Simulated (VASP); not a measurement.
Write the native input for VASP 6.6.1 that does the following.

```yaml
Task: single point
Functional: PBEsol
Potentials_or_basis: VASP PAW PBE potentials, release 64 (Al, Pt)
Cutoff: 500 eV
k_mesh: 9 × 9 × 9
Occupations: fermi-dirac, width 0.15 eV
Spin: no spin polarisation
Dipole_correction: no
Further_INCAR_settings: ALGO = Normal; EDIFF = 1e-06; NBANDS = 15
```

The structure of Al2Pt lies in POSCAR:

```
Al2Pt
1.0
    0.0000000000      2.8875195755      2.8875195755
    2.8875195755      0.0000000000      2.8875195755
    2.8875195755      2.8875195755      0.0000000000
Al Pt
2 1
Direct
    0.2500000000      0.2500000000      0.2500000000
    0.7500000000      0.7500000000      0.7500000000
    0.0000000000      0.0000000000      0.0000000000
```

The input as run:

INCAR

```
SYSTEM = Al2Pt
PREC = Accurate
ENCUT = 500
EDIFF = 1E-6
ISMEAR = -1
SIGMA = 0.15
LREAL = .False.
LASPH = .True.
NELM = 120
ALGO = Normal
ISIF = 2
LWAVE = .False.
LCHARG = .True.
GGA = PS
LELF = .True.
LVHAR = .True.
NBANDS = 15
GGA_COMPAT = .False.
```

KPOINTS

```
Automatic mesh
0
Gamma
  9 9 9
  0 0 0
```

Potentials or basis: VASP PAW PBE potentials, release 64 (Al, Pt).

The run is started by

```console
$ cat potpaw_PBE.64/Al/POTCAR potpaw_PBE.64/Pt/POTCAR > POTCAR
$ mpirun -np 1 vasp_std > vasp.out
```

Results of the run:

* Pressure: 10.0 GPa
* Band gap on the k mesh: zero (bands 8 and 9 overlap by 5.42 eV)

Caveat: the cell stands under pressure; the PAW data sets were made with another functional, which shifts forces and pressure a little; spin-orbit coupling is left out, which moves the levels of the heavy elements.

Wall time 16 s on 1 thread of Intel Xeon 8481C, with other jobs on the host, peak memory 0.18 GiB.
